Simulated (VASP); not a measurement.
# Ga2O3: G0W0 quasiparticle levels with PBE

The system is Ga2O3.

```
Ga O
1.0
     6.10700   -1.51855    0.00000
     6.10700    1.51855    0.00000
    -1.38599    0.00000    5.63001
Ga O
4 6
Direct
  0.09050 0.09050 0.79460
  0.90950 0.90950 0.20540
  0.65866 0.65866 0.31402
  0.34134 0.34134 0.68598
  0.16450 0.16450 0.10980
  0.83550 0.83550 0.89020
  0.17330 0.17330 0.56320
  0.82670 0.82670 0.43680
  0.49590 0.49590 0.25660
  0.50410 0.50410 0.74340
```

```json
{"Program": "VASP 6.6.1", "Task": "G0W0 quasiparticle levels", "Functional": "PBE", "Potentials or basis": "VASP PAW PBE potentials, release 64 (Ga_d_GW, O_GW)", "Cutoff": "500 eV", "k mesh": "4 × 4 × 4", "Occupations": "gaussian, width 0.01 eV", "Spin": "no spin polarisation", "Dipole correction": "no", "GW scheme": "G0W0", "GW iterations": "1", "Cutoff of the response function": "100", "Frequency points": "96", "Empty bands": "60", "Further INCAR settings": "ALGO = EVGW0; EDIFF = 1e-08; NBANDS = 104"}
```

* Quasiparticle gap: 4.33 eV
* Least direct quasiparticle gap: 4.34 eV
* Band gap of the starting levels on the mesh: 2.43 eV
* Least direct gap of the starting levels on the mesh: 2.44 eV

Run time: 2.6 h on 1 thread of Intel(R) Xeon(R) Platinum 8259CL CPU @ 2.50GHz (Skylake/Cascade Lake), on a shared host, peak memory 3.4 GiB.

Caveat: the k points lie up to 0.53 Å⁻¹ apart; bands, screening cutoff and mesh are small and nothing is extrapolated, so the quasiparticle values aren't converged.
